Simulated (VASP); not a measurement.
Runs of VASP 6.6.1 on FrBr. The structure is that of space group Fm-3m (No. 225), or close to it. The cells are those of the table. 

```tsv
cell	gap on the mesh (eV)	pressure (GPa)
a = 5.401 Å, angles 60.0°, 2 atoms	(b)	-1.1
a = 5.783 Å, angles 60.0°, 2 atoms	3.36	-1.7
a = 5.187 Å, angles 60.0°, 2 atoms	3.80	0.0
a = 5.805 Å, angles 60.0°, 2 atoms	(a)	-1.7
```

Alike in all rows: level PBEsol; potentials or basis VASP PAW PBE potentials, release 64 (Fr_sv, Br); no spin polarisation; cutoff (eV) 500.

Q: Estimate the missing entries.

A: (a) 3.35; (b) 3.67.

Caveats: the PAW data sets were made with another functional, which shifts forces and pressure a little; spin-orbit coupling is left out, which moves the levels of the heavy elements.

A k mesh can miss the band edges, and the runs leave out spin-orbit coupling on Br, Fr.

Time and hardware: 4 timed runs behind this (PBEsol single point; inputs of 2 atoms) took 8.6 to 11 s of wall time each, on one MPI rank of Intel Xeon 6975P-C (Granite Rapids). The hosts were shared with other jobs, which can slow a run.
